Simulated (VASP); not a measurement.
# In31P32 (a cell with a defect) in VASP: a series of runs

The runs below take In31P32 (a cell with a defect) through single point, with PBEsol.

All numbers are computed with VASP 6.6.1; they aren't measurements. Logs are shortened: lines on timing, memory, paths and dates and some standing lists are left out, and cuts for length are marked.

## (1) The cell of the first run

The cell holds a defect, 63 atoms: a = 11.756 Å, b = 11.756 Å, c = 11.756 Å, α = 90.00°, β = 90.00°, γ = 90.00°.

## (2) Single point, PBEsol

Contents of INCAR:

```
PREC = Accurate ; ENCUT = 400
EDIFF = 1E-6 ; ISMEAR = -1
SIGMA = 0.05 ; LREAL = Auto
LASPH = True ; NELM = 120
ALGO = Normal ; ISIF = 2
LWAVE = False ; LCHARG = False
GGA = PS ; NBANDS = 318
NELECT = 562.0 ; GGA_COMPAT = False
```

Contents of KPOINTS:

```
regular mesh
0
Gamma
  1 1 1
```

Contents of POSCAR:

```
In31P32
1.0
   11.7560200000      0.0000000000      0.0000000000
    0.0000000000     11.7560200000      0.0000000000
    0.0000000000      0.0000000000     11.7560200000
In P
31 32
Direct
    0.9998050000      0.0000310000      0.0002010000
    0.9998510000      0.0000010000      0.5001380000
    0.9998350000      0.4999070000      0.0001530000
    0.9997970000      0.5000470000      0.5001730000
    0.4998770000      0.0000700000      0.0001310000
    0.4998000000      0.9999830000      0.5001820000
    0.4998500000      0.5000380000      0.0001560000
    0.2506050000      0.2506830000      0.0004420000
    0.2552830000      0.2554570000      0.5037980000
    0.2505710000      0.7492690000      0.9998600000
    0.2552570000      0.7445640000      0.4965600000
    0.7491350000      0.2506810000      0.9998730000
    0.7444260000      0.2554720000      0.4964420000
    0.7491470000      0.7492940000      0.0004360000
    0.7444730000      0.7445860000      0.5037830000
    0.2506040000      0.0003040000      0.2508540000
    0.2506010000      0.9996940000      0.7494180000
    0.2552610000      0.5035580000      0.2554760000
    0.2552410000      0.4962860000      0.7447200000
    0.7491520000      0.9997470000      0.2508930000
    0.7490980000      0.0003420000      0.7493550000
    0.7444030000      0.4962410000      0.2555500000
    0.7445230000      0.5035520000      0.7447800000
    0.0001720000      0.2507410000      0.2508850000
    0.9996160000      0.2506770000      0.7494460000
    0.9995640000      0.7492630000      0.2509030000
    0.0002080000      0.7493460000      0.7494620000
    0.5035920000      0.2554670000      0.2556750000
    0.4961650000      0.2555260000      0.7446980000
    0.4963490000      0.7446110000      0.2555610000
    0.5034800000      0.7445490000      0.7448200000
    0.1249130000      0.1251140000      0.1252220000
    0.1259000000      0.1260330000      0.6248570000
    0.1258690000      0.6247490000      0.1261810000
    0.1261240000      0.6248050000      0.6249480000
    0.6245620000      0.1260760000      0.1262210000
    0.6245510000      0.1264080000      0.6248580000
    0.6246450000      0.6247900000      0.1264380000
    0.6130360000      0.6131750000      0.6133520000
    0.3751610000      0.3751940000      0.1264750000
    0.3868070000      0.3871030000      0.6131570000
    0.3751670000      0.8740040000      0.1261790000
    0.3750900000      0.8736540000      0.6249660000
    0.8738320000      0.3752720000      0.1261570000
    0.8735730000      0.3752130000      0.6249140000
    0.8747850000      0.8749840000      0.1252560000
    0.8738150000      0.8740190000      0.6248610000
    0.3750910000      0.1263470000      0.3754210000
    0.3751490000      0.1260900000      0.8740730000
    0.3866860000      0.6131770000      0.3869490000
    0.3750160000      0.6247500000      0.8738640000
    0.8738500000      0.1260870000      0.3754320000
    0.8747560000      0.1250850000      0.8750670000
    0.8735010000      0.6247690000      0.3753510000
    0.8738440000      0.6247970000      0.8741100000
    0.1261620000      0.3753200000      0.3754350000
    0.1258730000      0.3752910000      0.8741600000
    0.1259220000      0.8739950000      0.3754400000
    0.1249110000      0.8750650000      0.8751550000
    0.6128280000      0.3871540000      0.3872320000
    0.6246120000      0.3752830000      0.8738620000
    0.6246360000      0.8737570000      0.3754370000
    0.6245690000      0.8740410000      0.8741070000
```

Potentials or basis: VASP PAW PBE potentials, release 64 (In_d, P).

Launch:

```
> cat potpaw_PBE.64/In_d/POTCAR potpaw_PBE.64/P/POTCAR > POTCAR
> mpirun -np 1 vasp_gam > vasp.out
```

OUTCAR:

```text
PREC = Accurate
   ENCUT = 400
   EDIFF = 1E-6
   ISMEAR = -1
   LREAL = Auto
   LASPH = True
   NELM = 120
   ISIF = 2
   GGA = PS
   NELECT = 562.0

 ion  position               nearest neighbor table
   1  1.000  0.000  0.000-  59 2.55  46 2.55  32 2.55  53 2.55
   2  1.000  0.000  0.500-  47 2.56  58 2.56  52 2.56  33 2.56
   3  1.000  0.500  0.000-  44 2.56  57 2.56  34 2.56  55 2.56
   4  1.000  0.500  0.500-  45 2.55  56 2.55  54 2.55  35 2.55
   5  0.500  0.000  0.000-  63 2.56  36 2.56  49 2.56  42 2.56
   6  0.500  1.000  0.500-  62 2.55  43 2.55  48 2.55  37 2.55
   7  0.500  0.500  0.000-  61 2.55  38 2.55  51 2.55  40 2.55
   8  0.251  0.251  0.000-  40 2.55  49 2.55  57 2.55  32 2.55
   9  0.255  0.255  0.504-  41 2.54  48 2.56  56 2.56  33 2.58  19 4.00  29 4.00
  10  0.251  0.749  1.000-  51 2.55  34 2.55  42 2.55  59 2.55
  11  0.255  0.745  0.497-  50 2.54  35 2.56  43 2.56  58 2.58  18 4.01  30 4.01
  12  0.749  0.251  1.000-  61 2.55  36 2.55  44 2.55  53 2.55
  13  0.744  0.255  0.496-  60 2.54  37 2.56  45 2.56  52 2.58  28 4.00  22 4.00
  14  0.749  0.749  0.000-  38 2.55  55 2.55  63 2.55  46 2.55
  15  0.744  0.745  0.504-  39 2.54  54 2.56  62 2.56  47 2.58  31 4.01  23 4.01
  16  0.251  0.000  0.251-  48 2.55  42 2.55  58 2.55  32 2.55
  17  0.251  1.000  0.749-  43 2.55  49 2.55  33 2.55  59 2.55
[... 32 lines left out ...]
  50  0.387  0.613  0.387-  11 2.54  30 2.54  18 2.54
  51  0.375  0.625  0.874-  10 2.55   7 2.55  31 2.56  19 2.56
  52  0.874  0.126  0.375-  24 2.55  20 2.55   2 2.56  13 2.58
  53  0.875  0.125  0.875-   1 2.55  12 2.55  25 2.55  21 2.55
  54  0.874  0.625  0.375-  26 2.55   4 2.55  15 2.56  22 2.56
  55  0.874  0.625  0.874-  14 2.55  27 2.55   3 2.56  23 2.58
  56  0.126  0.375  0.375-  24 2.55   4 2.55  18 2.56   9 2.56
  57  0.126  0.375  0.874-  25 2.55   8 2.55   3 2.56  19 2.58
  58  0.126  0.874  0.375-  16 2.55  26 2.55   2 2.56  11 2.58
  59  0.125  0.875  0.875-   1 2.55  17 2.55  27 2.55  10 2.55
  60  0.613  0.387  0.387-  22 2.54  28 2.54  13 2.54
  61  0.625  0.375  0.874-  12 2.55   7 2.55  23 2.56  29 2.56
  62  0.625  0.874  0.375-  20 2.55   6 2.55  30 2.56  15 2.56
  63  0.625  0.874  0.874-  21 2.55  14 2.55   5 2.56  31 2.58

  LATTYP: Found a simple cubic cell.
 ALAT       =    11.7560200000

  Lattice vectors:

 A1 = (  11.7560200000,   0.0000000000,   0.0000000000)
 A2 = (   0.0000000000,  11.7560200000,   0.0000000000)
 A3 = (   0.0000000000,   0.0000000000,  11.7560200000)

Analysis of symmetry for initial positions (statically):
=====================================================================
 Subroutine PRICEL returns:
 Original cell was already a primitive cell.

 Routine SETGRP: Setting up the symmetry group for a
 simple cubic supercell.

 Subroutine GETGRP returns: Found  1 space group operations
 (whereof  1 operations were pure point group operations)
 out of a pool of 48 trial point group operations.

The static configuration has the point symmetry C_1 .

Analysis of symmetry for dynamics (positions and initial velocities):
=====================================================================
 Subroutine PRICEL returns:
 Original cell was already a primitive cell.

 Routine SETGRP: Setting up the symmetry group for a
 simple cubic supercell.

 Subroutine GETGRP returns: Found  1 space group operations
 (whereof  1 operations were pure point group operations)
 out of a pool of 48 trial point group operations.

The dynamic configuration has the point symmetry C_1 .

 Subroutine INISYM returns: Found  1 space group operations
 (whereof  1 operations are pure point group operations),
 and found     1 'primitive' translations

----------------------------------------------------------------------------------------

                                     Primitive cell

  volume of cell :    1624.7291

  direct lattice vectors                    reciprocal lattice vectors
    11.756020000  0.000000000  0.000000000     0.085062802  0.000000000  0.000000000
     0.000000000 11.756020000  0.000000000     0.000000000  0.085062802  0.000000000
     0.000000000  0.000000000 11.756020000     0.000000000  0.000000000  0.085062802

[... 139 lines left out ...]
 Grid dimensions read from file:
 generate k-points for:    1    1    1

 Generating k-lattice:

  Cartesian coordinates                     Fractional coordinates (reciprocal lattice)
     0.085062802  0.000000000  0.000000000     1.000000000  0.000000000  0.000000000
     0.000000000  0.085062802  0.000000000     0.000000000  1.000000000  0.000000000
     0.000000000  0.000000000  0.085062802     0.000000000  0.000000000  1.000000000

  Length of vectors
     0.085062802  0.085062802  0.085062802

  Shift w.r.t. Gamma in fractional coordinates (k-lattice)
     0.000000000  0.000000000  0.000000000

 Subroutine IBZKPT returns following result:
 ===========================================

 Found      1 irreducible k-points:

 Following reciprocal coordinates:
            Coordinates               Weight
  0.000000  0.000000  0.000000      1.000000
   k-points           NKPTS =      1   k-points in BZ     NKDIM =      1   number of bands    NBANDS=    318
   number of dos      NEDOS =    301   number of ions     NIONS =     63
   total plane-waves  NPLWV = 512000
   dimension x,y,z NGX =    80 NGY =   80 NGZ =   80
   dimension x,y,z NGXF=   160 NGYF=  160 NGZF=  160
   ions per type =              31  32
   NGX,Y,Z   is equivalent  to a cutoff of  11.31, 11.31, 11.31 a.u.
   NGXF,Y,Z  is equivalent  to a cutoff of  22.63, 22.63, 22.63 a.u.
 SYSTEM =  unknown system
   PREC   = accura    normal or accurate (medium, high low for compatibility)
   ISTART =      0    job   : 0-new  1-cont  2-samecut
   ICHARG =      2    charge: 1-file 2-atom 10-const
   ISPIN  =      1    spin polarized calculation?
   LNONCOLLINEAR =      F non collinear calculations
   LSORBIT =      F    spin-orbit coupling
   LASPH  =      T    aspherical Exc in radial PAW
   ENCUT  =  400.0 eV  29.40 Ry    5.42 a.u.  19.17 19.17 19.17*2*pi/ulx,y,z
   NELM   =    120;   NELMIN=  2; NELMDL= -5     # of ELM steps
   EDIFF  = 0.1E-05   stopping-criterion for ELM
   LREAL  =      T    real-space projection
   EDIFFG = 0.1E-04   stopping-criterion for IOM
   NSW    =      0    number of steps for IOM
   IBRION =     -1    ionic relax: 0-MD 1-quasi-New 2-CG
   NFREE  =      0    steps in history (QN), initial steepest desc. (CG)
   ISIF   =      2    stress and relaxation
   ISYM   =      2    0-nonsym 1-usesym 2-fastsym
   POTIM  = 0.5000    time-step for ionic-motion
   TEBEG  =    0.0;   TEEND  =   0.0 temperature during run
   PSTRESS=    0.0 pullay stress
   NELECT =     562.0000    total number of electrons
   NUPDOWN=      -1.0000    fix difference up-down
   EMIN   =  10.00;   EMAX   =-10.00  energy-range for DOS
   EFERMI =   0.00;   METHOD = LEGACY
   ISMEAR =    -1;   SIGMA  =   0.05  broadening in eV -4-tet -1-fermi 0-gaus
   EFERMI_NEDOS =   21; number of points for ismear=-14 and -15
   IALGO  =     38    algorithm
   IMIX   =      4    mixing-type and parameters
     AMIX     =   0.40;   BMIX     =  1.00
     AMIX_MAG =   1.60;   BMIX_MAG =  1.00
  volume/ion in A,a.u.               =      25.79       174.04
  Fermi-wavevector in a.u.,A,eV,Ry     =   1.149194  2.171661 17.968486  1.320646
  Thomas-Fermi vector in A             =   2.285865
   LORBIT       =      0    0 simple, 1 ext, 2 COOP (PROOUT), +10 PAW based schemes
   GGA     = PS    functional components
   LHFCALC =     F    Hartree Fock is set to
   AEXX    =    0.0000 exact exchange contribution
   IVDW    =     0    specifies the selected vdW correction
   LEPSILON=     F    determine dielectric tensor
   LRPA    =     F    only Hartree local field effects (RPA)
 non-spin polarized calculation
  energy-cutoff  :      400.00
  volume of cell :     1624.73
 maximum number of plane-waves:     14712
 NGX is ok and might be reduce to    80
   NGX = 39   NGY = 39   NGZ = 39

 number of electron     561.9999477 magnetization

 Free energy of the ion-electron system (eV)
  ---------------------------------------------------
  ext. energy  EPLUGINS =         0.00000000
  ---------------------------------------------------
  free energy    TOTEN  =      -287.34639796 eV

  energy without entropy =     -287.15523272  energy(sigma->0) =     -287.25081534

 E-fermi :   4.9079     XC(G=0):  -9.3429

 val. band max:        4.4243137014   @ k =   0.0000   0.0000   0.0000
 cond. band min:       4.9413922452   @ k =   0.0000   0.0000   0.0000
 fundamental gap:      0.5170785438
 Fermi energy:         4.9079351818

 k-point     1 :       0.0000    0.0000    0.0000
  band No.  band energies     occupation
      1      -9.5780      2.00000
      2      -9.5779      2.00000
      3      -9.5779      2.00000
      4      -9.5320      2.00000
      5      -9.5319      2.00000
      6      -9.5318      2.00000
[... 285 lines left out ...]
    292       6.9799      0.00000
    293       6.9802      0.00000
 [bands above 293 left out]

------------------------ aborting loop because EDIFF is reached ----------------------------------------

  FORCE on cell =-STRESS in cart. coord.  units (eV):
  Direction    XX          YY          ZZ          XY          YZ          ZX
  --------------------------------------------------------------------------------------
  -------------------------------------------------------------------------------------
  Total      -18.2971092    -18.3115098    -18.2983189     -0.0081009      0.0305310     -0.1331558
  in kB      -18.0431398    -18.0573405    -18.0443327     -0.0079885      0.0301073     -0.1313076
  external PRESSURE =     -18.0482710 kB  Pullay stress =       0.0000000 kB

 VOLUME and BASIS-vectors are now :
 -----------------------------------------------------------------------------
  energy-cutoff  :      400.00
  volume of cell :     1624.73
      direct lattice vectors                 reciprocal lattice vectors
    11.756020000  0.000000000  0.000000000     0.085062802  0.000000000  0.000000000
     0.000000000 11.756020000  0.000000000     0.000000000  0.085062802  0.000000000
     0.000000000  0.000000000 11.756020000     0.000000000  0.000000000  0.085062802

 POSITION                                       TOTAL-FORCE (eV/Angst)
 -----------------------------------------------------------------------------------
     11.75373      0.00036      0.00236        -0.001025      0.003766     -0.000080
     11.75427      0.00001      5.87963         0.000530      0.001401      0.000187
     11.75408      5.87692      0.00180        -0.000831      0.011613     -0.000051
     11.75363      5.87856      5.88004         0.000559      0.002181      0.000217
      5.87656      0.00082      0.00154        -0.002682     -0.000336      0.001638
      5.87566     11.75582      5.88015        -0.000364      0.002271      0.001356
[... 55 lines left out ...]
      7.34323     10.27190      4.41364         0.002371     -0.001736     -0.001846
      7.34245     10.27524     10.27602         0.001781     -0.004256     -0.000618
 -----------------------------------------------------------------------------------
    total drift:                               -0.014316      0.000379      0.014415

  FREE ENERGIE OF THE ION-ELECTRON SYSTEM (eV)
  ---------------------------------------------------
  free  energy   TOTEN  =      -287.3463979556 eV

  energy  without entropy=     -287.1552327208  energy(sigma->0) =     -287.25081534
```

It took 19 min on 1 thread of Intel Xeon 8259CL, shared host; peak memory 1 GiB.

What came out:

```
Free energy   : -287.3464 eV
Largest force : 0.016 eV/Å
```

Forces in eV/Å, atoms in the order of the input:
```
In  -0.001  0.004  0.000
In   0.001  0.001  0.000
In  -0.001  0.012  0.000
In   0.001  0.002  0.000
In  -0.003  0.000  0.002
In   0.000  0.002  0.001
In  -0.002  0.000  0.001
In   0.003  0.007  0.002
In   0.006  0.008  0.009
In   0.002  0.002  0.000
In   0.005 -0.003 -0.008
In  -0.005  0.007 -0.004
In  -0.007  0.007 -0.006
In  -0.004  0.001  0.002
In  -0.006 -0.003  0.007
In   0.003  0.004  0.004
In   0.002  0.001 -0.002
In   0.006  0.011  0.007
In   0.003 -0.002 -0.005
In  -0.005 -0.001  0.004
In  -0.005  0.004 -0.003
In  -0.004  0.000  0.005
In  -0.007  0.013 -0.006
In   0.003  0.006  0.005
In  -0.004  0.005 -0.003
In  -0.002  0.000  0.003
In  -0.001  0.001 -0.003
In   0.006  0.006  0.006
In  -0.005  0.007 -0.006
In  -0.012 -0.003  0.004
In   0.007 -0.003 -0.005
P    0.000 -0.003  0.001
P    0.003  0.001 -0.001
P    0.000 -0.005 -0.001
P    0.002 -0.003  0.001
P    0.001  0.000  0.002
P    0.003 -0.003  0.003
P    0.003 -0.002  0.000
P   -0.005 -0.010 -0.006
P   -0.002 -0.002 -0.002
P    0.005  0.001 -0.007
P    0.001 -0.004  0.000
P    0.000 -0.001  0.000
P   -0.003 -0.003  0.004
P    0.001 -0.004  0.002
P    0.000 -0.004  0.000
P    0.001 -0.004  0.001
P   -0.001 -0.001 -0.003
P    0.001  0.000 -0.002
P    0.007 -0.007  0.005
P    0.001 -0.001 -0.002
P   -0.002  0.000  0.000
P    0.001 -0.003  0.001
P    0.000 -0.002 -0.002
P    0.001 -0.006  0.001
P   -0.002 -0.005 -0.003
P    0.004 -0.004 -0.004
P    0.000 -0.003 -0.001
P    0.001 -0.006 -0.001
P   -0.004 -0.001  0.003
P    0.002 -0.005  0.001
P    0.002 -0.002 -0.002
P    0.002 -0.004 -0.001
```

Caveat: the k points lie up to 0.53 Å⁻¹ apart; the cell carries a net charge on a neutralising background, which shifts energy and pressure; the cell is charged against a uniform background, so pressure and absolute levels hang on convention; the PAW data sets were made with another functional, which shifts forces and pressure a little; spin-orbit coupling is left out, which moves the levels of the heavy elements.

(Part 1 of 2 ends here.)
